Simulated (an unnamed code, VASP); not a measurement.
**Two plane-wave programs on CuGe6**

```
CELL_PARAMETERS angstrom
-3.28037 3.28037 3.28037
3.28037 -3.28037 3.28037
3.28037 3.28037 -3.28037
ATOMIC_POSITIONS crystal
Cu 0.00000 0.00000 0.00000
Ge 0.00000 0.66742 0.66742
Ge 0.00000 0.33258 0.33258
Ge 0.66742 0.00000 0.66742
Ge 0.33258 0.00000 0.33258
Ge 0.66742 0.66742 0.00000
Ge 0.33258 0.33258 0.00000
```

Alike in both runs: task relaxation of cell and atoms; functional PBE; k mesh 4 × 4 × 4; occupations gaussian, width 0.1 eV; no spin polarisation.

```csv
,VASP,unnamed code
version,VASP 6.6.1,unnamed code
potentials or method,"VASP PAW PBE potentials, release 64 (Cu, Ge_d), cutoff 600 eV","scalar-relativistic, plane waves, PAW"
valence electrons in the cell,95,103
```

|  | VASP | unnamed code | unnamed code less VASP |
| --- | --- | --- | --- |
| gap on the k mesh at the Fermi level, each at its own relaxed structure (eV) | none | none | - |
| relaxed volume (Å³/atom) | 25.45 | 25.42 | -0.024 |
| relaxed length of the cell vector where the two differ most in proportion (Å) | 6.139 | 6.138 | -0.0019 |

A gap of «none» marks a metal or a gap that the smearing closes. VASP's potentials hold 95 valence electrons a cell and the unnamed code's 103, so a difference there can come from the potentials and not from the codes.

Noted on VASP's run: the volume moved by over 15 %.

Cost of the runs:

|  | VASP | unnamed code |
| --- | --- | --- |
| wall time | not given | 45 s |
| run on | 1 core | 1 thread |
| processor | AMD EPYC 7R13 | Arm Neoverse V1 |
| launch command | `mpirun -np 1 vasp_std > vasp.out` | `dft run input.yaml --threads 1 --pin off --max-ram 2048MiB --backend cpu --events-out ev --progress --plain --runs-dir out` |

Each time is that of a single run on a host shared with other jobs, which can slow it. The unnamed code's time covers its whole relaxation, of 7 steps. The unnamed code was a development build. These times show the scale of the cost.
